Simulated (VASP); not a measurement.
Write the native input for VASP 6.6.1 that does the following.

```
Task                   : single point
Functional             : PBEsol
Dispersion             : D3(BJ)
Potentials or basis    : VASP PAW PBE potentials, release 64 (Au)
Cutoff                 : 500 eV
k mesh                 : 18 × 18 × 18
Occupations            : gaussian, width 0.1 eV
Spin                   : no spin polarisation
Dipole correction      : no
Further INCAR settings : ALGO = Normal; EDIFF = 1e-06; NBANDS = 12
```

The structure of Au lies in POSCAR:

```
Au
1.0
    0.0000000000      2.0189668928      2.0189668928
    2.0189668928      0.0000000000      2.0189668928
    2.0189668928      2.0189668928      0.0000000000
Au
1
Direct
    0.0000000000      0.0000000000      0.0000000000
```

The input as run:

INCAR

```
PREC     = Accurate       # precision mode
ENCUT    = 500            # plane-wave cutoff, eV
EDIFF    = 1E-6           # SCF threshold, eV
ISMEAR   = 0              # smearing method
SIGMA    = 0.1            # smearing width, eV
LREAL    = F              # projectors in reciprocal space
LASPH    = T              # aspherical terms in the spheres
NELM     = 120            # most SCF steps
ALGO     = Normal         # electronic algorithm
ISIF     = 2              # what is computed and relaxed
LWAVE    = F              # write WAVECAR
LCHARG   = F              # write CHGCAR
GGA      = PS             # functional
IVDW     = 12             # dispersion correction
NBANDS   = 12             # bands
GGA_COMPAT= F
```

KPOINTS

```
Automatic mesh
0
Gamma
  18 18 18
```

Potentials or basis: VASP PAW PBE potentials, release 64 (Au).

The run is started by

```console
$ cat potpaw_PBE.64/Au/POTCAR > POTCAR
$ mpirun -np 1 vasp_std > vasp.out
```

It gave:

| Item | Value |
| --- | --- |
| Pressure | -0.3 GPa |
| Band gap on the k mesh | zero (an odd number of electrons rules out a gap without spin polarisation) |
| Dispersion energy per atom | -0.654 eV |

Caveat: the PAW data sets were made with another functional, which shifts forces and pressure a little; spin-orbit coupling is left out, which moves the levels of the heavy elements.

Wall time 23 s on 1 thread of Intel Xeon 8481C, on a shared host, peak memory 0.18 GiB.
